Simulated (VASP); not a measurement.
# Al3B2Sb (P4/mmm) in VASP: notebook

Al3B2Sb is run at these levels: PBE; tasks: single point, relaxation of cell and atoms.

Everything below comes from runs of VASP 6.6.1. Logs are shortened: lines on timing, memory, paths and dates and some standing lists are left out, and cuts for length are marked.

## (1) The cell of the first run

Symmetry: P4/mmm, No. 123, tetragonal system. The conventional cell has a = 3.601 Å, b = 3.601 Å, c = 9.357 Å, α = 90.00°, β = 90.00°, γ = 90.00°. Al (site symmetry 4mm) has 1 B at 2.04 Å and 1 Al at 2.64 Å within 2.7 Å. Al (site symmetry 4/mmm) has 4 Sb at 2.55 Å and 2 Al at 2.64 Å within 3.4 Å. Within 3.4 Å of B (site symmetry 4/mmm) lie 4 B at 2.55 Å and 8 Al at 3.26 Å. B (site symmetry 4/mmm) has 2 Al at 2.04 Å and 4 B at 2.55 Å within 2.7 Å. Sb (site symmetry 4/mmm) has 4 Al at 2.55 Å within 3.4 Å.

The cell was generated, and may not be a known phase.

## (2) Single point, PBE

INCAR

```
ALGO     = Normal         # electronic algorithm
EDIFF    = 1E-6           # SCF threshold, eV
ENCUT    = 500            # plane-wave cutoff, eV
GGA      = PE             # functional
GGA_COMPAT= False        
ISIF     = 2              # what is computed and relaxed
ISMEAR   = 0              # smearing method
LASPH    = True           # aspherical terms in the spheres
LCHARG   = False          # write CHGCAR
LREAL    = False          # projectors in reciprocal space
LWAVE    = False          # write WAVECAR
NBANDS   = 19             # bands
NELM     = 120            # most SCF steps
PREC     = Accurate       # precision mode
SIGMA    = 0.2            # smearing width, eV
```

KPOINTS

```
k-points
0
Gamma
  5 5 3
```

POSCAR

```
Al3B2Sb
1.0
    3.6007895835      0.0000000000      0.0000000000
    0.0000000000      3.6007895835      0.0000000000
    0.0000000000      0.0000000000      9.3565865537
Al B Sb
3 2 1
Direct
    0.5000000000      0.5000000000      0.7181841837
    0.5000000000      0.5000000000      0.2818158163
    0.5000000000      0.5000000000      0.0000000000
    0.0000000000      0.0000000000      0.5000000000
    0.5000000000      0.5000000000      0.5000000000
    0.0000000000      0.0000000000      0.0000000000
```

Potentials or basis: VASP PAW PBE potentials, release 64 (Al, B, Sb).

The run is started by

```
$ cat potpaw_PBE.64/Al/POTCAR potpaw_PBE.64/B/POTCAR potpaw_PBE.64/Sb/POTCAR > POTCAR
$ mpirun -np 1 vasp_std > vasp.out
```

OUTCAR:

```text
EDIFF = 1E-6
   ENCUT = 500
   GGA = PE
   ISIF = 2
   ISMEAR = 0
   LASPH = True
   LREAL = False
   NELM = 120
   PREC = Accurate

 ion  position               nearest neighbor table
   1  0.500  0.500  0.718-   5 2.04   3 2.64
   2  0.500  0.500  0.282-   5 2.04   3 2.64
   3  0.500  0.500  0.000-   6 2.55   6 2.55   6 2.55   6 2.55   1 2.64   2 2.64
   4  0.000  0.000  0.500-
   5  0.500  0.500  0.500-   2 2.04   1 2.04
   6  0.000  0.000  0.000-   3 2.55   3 2.55   3 2.55   3 2.55

  LATTYP: Found a simple tetragonal cell.
 ALAT       =     3.6007895835
 C/A-ratio  =     2.5984818987

  Lattice vectors:

 A1 = (   3.6007895835,   0.0000000000,   0.0000000000)
 A2 = (   0.0000000000,   3.6007895835,   0.0000000000)
 A3 = (   0.0000000000,   0.0000000000,   9.3565865537)

Analysis of symmetry for initial positions (statically):
=====================================================================
 Subroutine PRICEL returns:
 Original cell was already a primitive cell.

 Routine SETGRP: Setting up the symmetry group for a
 simple tetragonal supercell.

 Subroutine GETGRP returns: Found 16 space group operations
 (whereof 16 operations were pure point group operations)
 out of a pool of 16 trial point group operations.

The static configuration has the point symmetry D_4h.

Analysis of symmetry for dynamics (positions and initial velocities):
=====================================================================
 Subroutine PRICEL returns:
 Original cell was already a primitive cell.

 Routine SETGRP: Setting up the symmetry group for a
 simple tetragonal supercell.

 Subroutine GETGRP returns: Found 16 space group operations
 (whereof 16 operations were pure point group operations)
 out of a pool of 16 trial point group operations.

The dynamic configuration has the point symmetry D_4h.

 Subroutine INISYM returns: Found 16 space group operations
 (whereof 16 operations are pure point group operations),
 and found     1 'primitive' translations

----------------------------------------------------------------------------------------

                                     Primitive cell

[... 83 lines left out ...]
   ENCUT  =  500.0 eV  36.75 Ry    6.06 a.u.   6.57  6.57 17.06*2*pi/ulx,y,z
   NELM   =    120;   NELMIN=  2; NELMDL= -5     # of ELM steps
   EDIFF  = 0.1E-05   stopping-criterion for ELM
   LREAL  =      F    real-space projection
   EDIFFG = 0.1E-04   stopping-criterion for IOM
   NSW    =      0    number of steps for IOM
   IBRION =     -1    ionic relax: 0-MD 1-quasi-New 2-CG
   NFREE  =      0    steps in history (QN), initial steepest desc. (CG)
   ISIF   =      2    stress and relaxation
   ISYM   =      2    0-nonsym 1-usesym 2-fastsym
   POTIM  = 0.5000    time-step for ionic-motion
   TEBEG  =    0.0;   TEEND  =   0.0 temperature during run
   PSTRESS=    0.0 pullay stress
   NELECT =      20.0000    total number of electrons
   NUPDOWN=      -1.0000    fix difference up-down
   EMIN   =  10.00;   EMAX   =-10.00  energy-range for DOS
   EFERMI =   0.00;   METHOD = LEGACY
   ISMEAR =     0;   SIGMA  =   0.20  broadening in eV -4-tet -1-fermi 0-gaus
   EFERMI_NEDOS =   21; number of points for ismear=-14 and -15
   IALGO  =     38    algorithm
   IMIX   =      4    mixing-type and parameters
     AMIX     =   0.40;   BMIX     =  1.00
     AMIX_MAG =   1.60;   BMIX_MAG =  1.00
  volume/ion in A,a.u.               =      20.22       136.45
  Fermi-wavevector in a.u.,A,eV,Ry     =   0.897664  1.696339 10.963586  0.805801
  Thomas-Fermi vector in A             =   2.020277
   LORBIT       =      0    0 simple, 1 ext, 2 COOP (PROOUT), +10 PAW based schemes
   GGA     = PE    functional components
   LHFCALC =     F    Hartree Fock is set to
   AEXX    =    0.0000 exact exchange contribution
   IVDW    =     0    specifies the selected vdW correction
   LEPSILON=     F    determine dielectric tensor
   LRPA    =     F    only Hartree local field effects (RPA)
 non-spin polarized calculation
 Gauss-broadening in eV      SIGMA  =   0.20
  energy-cutoff  :      500.00
  volume of cell :      121.31
 maximum number of plane-waves:      3107
 NGX is ok and might be reduce to    28

 number of electron      19.9999999 magnetization

 Free energy of the ion-electron system (eV)
  ---------------------------------------------------
  ext. energy  EPLUGINS =         0.00000000
  ---------------------------------------------------
  free energy    TOTEN  =       -20.75451987 eV

  energy without entropy =      -20.68376916  energy(sigma->0) =      -20.71914452

 E-fermi :   4.9954     XC(G=0):  -9.2737

 val. band max:        4.9188752013   @ k =   0.4000   0.4000   0.0000
 cond. band min:       4.9959225131   @ k =   0.4000   0.4000   0.3333
 fundamental gap:      0.0770473117
 Fermi energy:         4.9953645529

 k-point     1 :       0.0000    0.0000    0.0000
  band No.  band energies     occupation
      1      -7.3617      2.00000
      2      -4.3739      2.00000
      3      -2.0147      2.00000
      4       1.0797      2.00000
      5       1.6539      2.00000
      6       3.4906      2.00000
[... 241 lines left out ...]
      6       1.1254      2.00000
[... 11 lines left out ...]
     18       9.7136      0.00000
     19      10.6943      0.00000

------------------------ aborting loop because EDIFF is reached ----------------------------------------

  FORCE on cell =-STRESS in cart. coord.  units (eV):
  Direction    XX          YY          ZZ          XY          YZ          ZX
  --------------------------------------------------------------------------------------
  -------------------------------------------------------------------------------------
  Total        0.2830715      0.2830715      0.3529318      0.0000000      0.0000000      0.0000000
  in kB        3.7384697      3.7384697      4.6611008      0.0000000      0.0000000      0.0000000
  external PRESSURE =       4.0460134 kB  Pullay stress =       0.0000000 kB

 VOLUME and BASIS-vectors are now :
 -----------------------------------------------------------------------------
  energy-cutoff  :      500.00
  volume of cell :      121.31
      direct lattice vectors                 reciprocal lattice vectors
     3.600789584  0.000000000  0.000000000     0.277716866  0.000000000  0.000000000
     0.000000000  3.600789584  0.000000000     0.000000000  0.277716866  0.000000000
     0.000000000  0.000000000  9.356586554     0.000000000  0.000000000  0.106876583

 POSITION                                       TOTAL-FORCE (eV/Angst)
 -----------------------------------------------------------------------------------
      1.80039      1.80039      6.71975         0.000000     -0.000000      0.001990
      1.80039      1.80039      2.63683         0.000000      0.000000     -0.001990
      1.80039      1.80039      0.00000         0.000000      0.000000      0.000000
      0.00000      0.00000      4.67829         0.000000      0.000000      0.000000
      1.80039      1.80039      4.67829         0.000000      0.000000      0.000000
      0.00000      0.00000      0.00000         0.000000      0.000000      0.000000
 -----------------------------------------------------------------------------------
    total drift:                               -0.000000      0.000000      0.000000

  FREE ENERGIE OF THE ION-ELECTRON SYSTEM (eV)
  ---------------------------------------------------
  free  energy   TOTEN  =       -20.7545198737 eV

  energy  without entropy=      -20.6837691640  energy(sigma->0) =      -20.71914452
```

OSZICAR:

```text
N       E                     dE             d eps       ncg     rms          rms(c)
DAV:   1     0.342020485083E+02    0.34202E+02   -0.68258E+03   456   0.799E+02
DAV:   2    -0.187549479738E+02   -0.52957E+02   -0.49965E+02   578   0.119E+02
DAV:   3    -0.220748059093E+02   -0.33199E+01   -0.32545E+01   591   0.269E+01
DAV:   4    -0.221145829831E+02   -0.39777E-01   -0.39607E-01   607   0.340E+00
DAV:   5    -0.221152998289E+02   -0.71685E-03   -0.71672E-03   618   0.483E-01    0.629E+00
DAV:   6    -0.208309445354E+02    0.12844E+01   -0.39096E+00   574   0.766E+00    0.315E+00
DAV:   7    -0.207918548764E+02    0.39090E-01   -0.75863E-01   533   0.344E+00    0.163E+00
DAV:   8    -0.207598833849E+02    0.31971E-01   -0.10825E-01   622   0.133E+00    0.999E-01
DAV:   9    -0.207550020548E+02    0.48813E-02   -0.21370E-02   529   0.704E-01    0.194E-01
DAV:  10    -0.207545455540E+02    0.45650E-03   -0.21584E-03   576   0.211E-01    0.105E-01
DAV:  11    -0.207545157191E+02    0.29835E-04   -0.50967E-04   520   0.976E-02    0.568E-02
DAV:  12    -0.207545237912E+02   -0.80721E-05   -0.69768E-05   623   0.437E-02    0.185E-02
DAV:  13    -0.207545202084E+02    0.35828E-05   -0.11730E-05   558   0.149E-02    0.733E-03
DAV:  14    -0.207545198737E+02    0.33467E-06   -0.24906E-06   487   0.680E-03
   1 F= -.20754520E+02 E0= -.20719145E+02  d E =-.707507E-01
```

stdout:

```text
POSCAR found type information on POSCAR AlB Sb
 POSCAR found :  3 types and       6 ions
 scaLAPACK will be used
 LDA part: xc-table for (Slater+PW92), standard interpolation
 POSCAR, INCAR and KPOINTS ok, starting setup
 FFT: planning ... GRIDC
 FFT: planning ... GRID_SOFT
 FFT: planning ... GRID
 WAVECAR not read
 entering main loop
```

Run time: 41 s. Hardware: 1 thread of Intel Xeon (Emerald Rapids), shared host; peak memory 0.23 GiB.

What came out:

```yaml
Free_energy: -20.7545 eV
Pressure: 0.4 GPa
Band_gap_on_the_k_mesh: zero (bands 10 and 11 overlap by 1.54 eV)
```

Caveat: spin-orbit coupling is left out, which moves the levels of the heavy elements.

## (3) Single point, PBE

This run uses another cell than the first one, of 18.49 Å³/atom.

INCAR

```
SYSTEM = Al3B2Sb
PREC = Accurate ; ENCUT = 560
EDIFF = 1E-6 ; ISMEAR = 0
SIGMA = 0.2 ; LREAL = .FALSE.
LASPH = .TRUE. ; NELM = 120
ALGO = Normal ; ISIF = 2
LWAVE = .FALSE. ; LCHARG = .FALSE.
GGA = PE ; NBANDS = 24
GGA_COMPAT = .FALSE.
```

KPOINTS

```
Automatic mesh
0
G
  4 4 3
  0 0 0
```

POSCAR

```
Al3B2Sb
1.0
    5.0622917450      0.0000000000      0.0000000000
    0.0000000000      5.0622917450      0.0000000000
    0.0000000000      0.0000000000      4.3286795489
Al B Sb
3 2 1
Direct
    0.0000000000      0.0000000000      0.0000000000
    0.0000000000      0.5000000000      0.0000000000
    0.5000000000      0.0000000000      0.0000000000
    0.0000000000      0.0000000000      0.5000000000
    0.5000000000      0.5000000000      0.0000000000
    0.5000000000      0.5000000000      0.5000000000
```

Potentials or basis: VASP PAW PBE potentials, release 64 (Al, B, Sb_d_GW).

The run is started by

```
$ cat potpaw_PBE.64/Al/POTCAR potpaw_PBE.64/B/POTCAR potpaw_PBE.64/Sb_d_GW/POTCAR > POTCAR
$ mpirun -np 1 vasp_std > vasp.out
```

It took 47 s on 1 thread of AMD EPYC 7R13 (Zen 3), shared host; peak memory 0.22 GiB.

It converged, with:

| Quantity | Value |
| --- | --- |
| Free energy | -22.5924 eV |
| Pressure | 0.2 GPa |
| Band gap on the k mesh | zero (bands 15 and 16 overlap by 1.66 eV) |

Stress tensor (GPa, compression positive):
```
0.35 0.00 0.00
0.00 0.35 0.00
0.00 0.00 0.01
```

Levels at points of the mesh, in eV from the Fermi level:
```tsv
k point	band 13	band 14	band 15	band 16	band 17	band 18
(0.00, 0.00, 0.00)	-1.92	-0.67	-0.67	-0.50	2.03	2.03
(0.50, 0.00, 0.00)	-2.40	-2.16	-0.81	1.62	2.30	2.78
(0.50, 0.50, 0.00)	-0.92	0.35	0.35	0.85	0.85	1.95
```

Caveat: the k points lie up to 0.48 Å⁻¹ apart, too coarse for converged energies and pressures of a metal; spin-orbit coupling is left out, which moves the levels of the heavy elements.

## (4) Relaxation of cell and atoms, PBE

This run uses another cell than the first one, of 16.26 Å³/atom.

INCAR

```
SYSTEM = Al3B2Sb
ALGO = Normal ; EDIFF = 1E-7
EDIFFG = -0.08 ; ENCUT = 500
GGA = PE ; GGA_COMPAT = .FALSE.
IBRION = 2 ; ISIF = 3
ISMEAR = 0 ; LASPH = .TRUE.
LCHARG = .FALSE. ; LREAL = .FALSE.
LWAVE = .FALSE. ; NELM = 120
NELMIN = 4 ; NSW = 36
PREC = Accurate ; SIGMA = 0.2
```

KPOINTS

```
k-points
0
G
  5 5 2
  0 0 0
```

POSCAR

```
Al3B2Sb
1.0
    3.5321488200      0.0000000000      0.0000000000
    0.0000000000      3.5321488200      0.0000000000
    0.0000000000      0.0000000000      7.8209421000
Al B Sb
3 2 1
Direct
    0.0000000000      0.0000000000      0.5000000000
    0.5000000000      0.5000000000      0.0000000000
    0.5000000000      0.5000000000      0.5000000000
    0.5000000000      0.5000000000      0.2436515000
    0.5000000000      0.5000000000      0.7563485000
    0.0000000000      0.0000000000      0.0000000000
```

Potentials or basis: VASP PAW PBE potentials, release 64 (Al, B, Sb).

The run is started by

```
$ cat potpaw_PBE.64/Al/POTCAR potpaw_PBE.64/B/POTCAR potpaw_PBE.64/Sb/POTCAR > POTCAR
$ mpirun -np 1 vasp_std > vasp.out
```

It took 94 s on 1 thread of Intel Xeon 8481C, shared host; peak memory 0.22 GiB.

Results (log left out):

- Free energy: -21.9955 eV
- Relaxed volume: 20.90 Å³/atom
- Relaxed cell: a = 3.920 Å, b = 3.920 Å, c = 8.162 Å, α = 90.00°, β = 90.00°, γ = 90.00°
- Space group after relaxing (to 0.1 Å): P4/mmm (No. 123)
- Energy gained by relaxing: 291.2 meV/atom
- Ionic steps: 7
- Pressure after relaxing: 0.0 GPa
- Largest force after relaxing: 0.008 eV/Å
- Band gap on the k mesh: zero (bands 10 and 11 overlap by 2.20 eV)

Forces on the atoms (eV/Å):
```
Al   0.000  0.000  0.000
Al   0.000  0.000  0.000
Al   0.000  0.000  0.000
B    0.000  0.000  0.008
B    0.000  0.000 -0.008
Sb   0.000  0.000  0.000
```

The path:
```
step  energy change (eV)  largest force (eV/Å)  pressure (GPa)  volume (Å³)
   1              0.0000                1.6962           22.89        97.57
   2             -1.5663                0.6312           -3.96       134.14
   3             -1.6946                0.2903           -0.05       123.95
   4             -1.6948                0.3136           -0.31       124.53
   5             -1.7449                0.1294            0.39       124.73
   6             -1.7455                0.1515            0.31       124.72
   7             -1.7472                0.0078           -0.01       125.40
```

Final structure:
```xyz
6
Lattice="3.9198 0.0000 0.0000 0.0000 3.9198 0.0000 0.0000 0.0000 8.1616" Properties=species:S:1:pos:R:3 pbc="T T T"
Al    0.0000    0.0000    4.0808
Al    1.9599    1.9599    8.1616
Al    1.9599    1.9599    4.0808
B     1.9599    1.9599    2.0363
B     1.9599    1.9599    6.1253
Sb    0.0000    0.0000    8.1616
```

Levels at points of the mesh, in eV from the Fermi level:
| k point | band 7 | band 8 | band 9 | band 10 | band 11 | band 12 |
| --- | --- | --- | --- | --- | --- | --- |
| (0.00, 0.00, 0.00) | -1.74 | -1.13 | 0.17 | 0.17 | 0.55 | 1.01 |
| (0.00, 0.00, 0.50) | -1.61 | -1.45 | -0.46 | -0.46 | 1.29 | 2.31 |

Caveat: the k points lie up to 0.38 Å⁻¹ apart in the final cell, too coarse for converged energies and pressures of a metal; the volume moved by over 15 % at a fixed basis, so the end points are rough; spin-orbit coupling is left out, which moves the levels of the heavy elements.

## (5) The runs side by side

```csv
task,potentials or basis,cell,k mesh,cutoff (eV),gap on the mesh (eV),pressure (GPa)
single point,"VASP PAW PBE potentials, release 64 (Al, B, Sb)","a = 3.601, b = 3.601, c = 9.357 Å, 6 atoms, atomic positions A",5 × 5 × 3,500,none,0.4
single point,"VASP PAW PBE potentials, release 64 (Al, B, Sb_d_GW)","a = 5.062, b = 5.062, c = 4.329 Å, 6 atoms, atomic positions B",4 × 4 × 3,560,none,0.2
relaxation of cell and atoms,"VASP PAW PBE potentials, release 64 (Al, B, Sb)","relaxed from a = 3.532, b = 3.532, c = 7.821 Å, 6 atoms, atomic positions C",5 × 5 × 2,500,none,0.0
```

Alike in all rows: level PBE; no spin polarisation; smearing gaussian 0.2 eV.

Caveats: some runs use coarse meshes; spin-orbit coupling is left out, which moves the levels of the heavy elements; the volume moved by over 15 % at a fixed basis, so the end points are rough (at least some runs).

Absolute energies hang on the potentials; compare differences alone.

The gap in the log of VASP goes by the Fermi energy; the results here count the filled bands.